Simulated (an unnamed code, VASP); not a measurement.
## One calculation of CoSn3, two programs

```xyz
4
Lattice="0.0000 3.3778 3.3778 3.3778 0.0000 3.3778 3.3778 3.3778 0.0000" Properties=species:S:1:pos:R:3 pbc="T T T"
Sn    1.6889    1.6889    1.6889
Sn    5.0666    5.0666    5.0666
Sn    3.3778    3.3778    3.3778
Co    0.0000    0.0000    0.0000
```

Alike in both runs: task single point; functional PBE; k mesh 6 × 6 × 6; occupations gaussian, width 0.1 eV; collinear spin.

```csv
,VASP,unnamed code
version,VASP 6.6.1,unnamed code
potentials or method,"VASP PAW PBE potentials, release 64 (Sn_d, Co), cutoff 520 eV","scalar-relativistic, plane waves, PAW"
valence electrons in the cell,51,59
```

|  | VASP | unnamed code | unnamed code less VASP |
| --- | --- | --- | --- |
| gap on the k mesh at the Fermi level (eV) | none | none | - |
| pressure (GPa) | 12.8 | 12.8 | +0.01 |
| net moment per atom (μB) | 0.15 | 0.15 | 0.000 |
| size of the moment on the site where the two differ most (μB) | 0.73 | 0.74 | +0.012 |

Site moments also hang on the region over which each program counts them. A gap of «none» marks a metal or a gap that the smearing closes. With one functional, cell and mesh, what is left measures potentials, basis and numerics. VASP's potentials hold 51 valence electrons a cell and the unnamed code's 59, so a difference there can come from the potentials and not from the codes.

Time and hardware:

- unnamed code: 14 s of wall time on 1 thread of an Arm Neoverse V2, started by `dft run input.yaml --threads 1 --pin off --max-ram 2560MiB --backend cpu --events-out ev --progress --plain --runs-dir out`.

Each time is that of a single run on a host shared with other jobs, which can slow it. A time includes anything else that the run computed. The unnamed code was a development build. These times show the scale of the cost.
